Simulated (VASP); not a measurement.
A run of VASP 6.6.1 is set up as follows.

File INCAR:

```
SYSTEM = P
  ALGO = Normal
  EDIFF = 1E-7
  EDIFFG = -0.004
  ENCUT = 500
  GGA = PS
  GGA_COMPAT = .False.
  IBRION = 2
  ISIF = 3
  ISMEAR = 0
  LASPH = .True.
  LCHARG = .False.
  LREAL = .False.
  LWAVE = .False.
  NELM = 120
  NELMIN = 4
  NSW = 70
  PREC = Accurate
  PSTRESS = 4000.0
  SIGMA = 0.1
```

File KPOINTS:

```
k-points
0
Gamma
  20 20 20
  0 0 0
```

The input POSCAR:

```
P
1.0
    1.9602053545      0.0000000000      0.0000000000
    0.0000000000      1.9602053545      0.0000000000
    0.0000000000      0.0000000000      1.9602053545
P
1
Direct
    0.0000000000      0.0000000000      0.0000000000
```

Potentials or basis: VASP PAW PBE potentials, release 64 (P).

Run with:

```sh
$ cat potpaw_PBE.64/P/POTCAR > POTCAR
$ mpirun -np 1 vasp_std > vasp.out
```

Question: Predict the band gap on the k mesh.

Answer: Zero (an odd number of electrons rules out a gap without spin polarisation).

Question: Estimate the relaxed volume.

Answer: 6.94 Å³/atom.

Question: What does it give for the relaxed cell?

Answer: a = 1.907 Å, b = 1.907 Å, c = 1.907 Å, α = 90.00°, β = 90.00°, γ = 90.00°.

Final structure:
```cif
data_structure
_symmetry_space_group_name_H-M 'P 1'
_symmetry_Int_Tables_number 1
_cell_length_a 1.9071
_cell_length_b 1.9071
_cell_length_c 1.9071
_cell_angle_alpha 90.000
_cell_angle_beta 90.000
_cell_angle_gamma 90.000
_cell_volume 6.94
loop_
_atom_site_label
_atom_site_type_symbol
_atom_site_fract_x
_atom_site_fract_y
_atom_site_fract_z
_atom_site_occupancy
P1 P 0.00000 0.00000 0.00000 1
```

Caveat: the cell is relaxed towards a set pressure, so the run minimises the enthalpy, not the energy; the PAW data sets were made with another functional, which shifts forces and pressure a little; an odd number of electrons without spin polarisation forces a metal; a magnetic or distorted state may lie lower.

Timing: the PBEsol cell relaxation behind this took 20 s of wall time on one MPI rank of Intel Xeon (Emerald Rapids). The host was shared, so the time is rough.
